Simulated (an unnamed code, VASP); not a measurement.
**Sc3B2P in VASP and in the unnamed code**

The input INCAR:

```
ALGO = Normal
EDIFF = 1E-6
ENCUT = 520
GGA = PE
ISIF = 2
ISMEAR = 0
LASPH = T
LCHARG = F
LREAL = F
LWAVE = F
NBANDS = 31
NELM = 100
PREC = Accurate
SIGMA = 0.1
```

File KPOINTS:

```
k-points
0
Gamma
  6 6 6
```

The input POSCAR:

```
Sc3B2P
1.0
    5.5696072600      0.0000000000      0.0000000000
   -2.7848036300      4.8234213800      0.0000000000
    0.0000000000      0.0000000000      3.2689025200
Sc B P
3 2 1
Direct
    0.0000000000      0.5000000000      0.0000000000
    0.5000000000      0.5000000000      0.0000000000
    0.5000000000      0.0000000000      0.0000000000
    0.6666666700      0.3333333300      0.5000000000
    0.3333333300      0.6666666700      0.5000000000
    0.0000000000      0.0000000000      0.5000000000
```

Input for the unnamed code:

```yaml
crystal:
  lattice:
    - [5.56960726, 0.0, 0.0]
    - [-2.78480363, 4.82342138, 0.0]
    - [0.0, 0.0, 3.26890252]
  atoms:
    - { symbol: Sc, position: [0.0, 0.5, 0.0] }
    - { symbol: Sc, position: [0.5, 0.5, 0.0] }
    - { symbol: Sc, position: [0.5, 0.0, 0.0] }
    - { symbol: B, position: [0.66666667, 0.33333333, 0.5] }
    - { symbol: B, position: [0.33333333, 0.66666667, 0.5] }
    - { symbol: P, position: [0.0, 0.0, 0.5] }
basis:
  ecutwfc: 420
kpoints:
  mp_grid: { grid: [6, 6, 6] }
hamiltonian:
  xc: pbe
scf:
  occupations: { method: gaussian, width: 0.1 }
  lower_state_search: "off"
output:
  forces: true
  stress: true
  eigenvalues: true
```

Change from the starting cell: species swapped into the HoB2Rh3 type (P6/mmm, No. 191).

Alike in both runs: task single point; functional PBE; k mesh 6 × 6 × 6; occupations gaussian, width 0.1 eV; no spin polarisation.

|  | VASP | unnamed code |
| --- | --- | --- |
| version | VASP 6.6.1 | unnamed code |
| potentials or method | VASP PAW PBE potentials, release 64 (Sc_sv, B, P) | scalar-relativistic, plane waves, PAW |
| plane-wave cutoff (eV) | 520 | 420 |
| valence electrons in the cell | 44 | 44 |

```csv
,VASP,unnamed code,unnamed code less VASP
gap on the k mesh at the Fermi level (eV),none,none,-
pressure (GPa),20.6,20.2,-0.36
"traceless stress, the component that is largest in VASP (GPa)",-9.51,-9.53,-0.011
```

A gap of «none» marks a metal or a gap that the smearing closes.

Cost of the runs:

- unnamed code: 9.3 s of wall time on 1 thread of an Intel Xeon at 2.5 GHz (Skylake/Cascade Lake), started by `dft run input.yaml --threads 1 --pin off --max-ram 2560MiB --backend cpu --events-out ev --progress --plain --runs-dir out`.

Each time is that of a single run on a host shared with other jobs, which can slow it. A run may also have computed things that aren't shown. The unnamed code was a development build. These times show the scale of the cost.
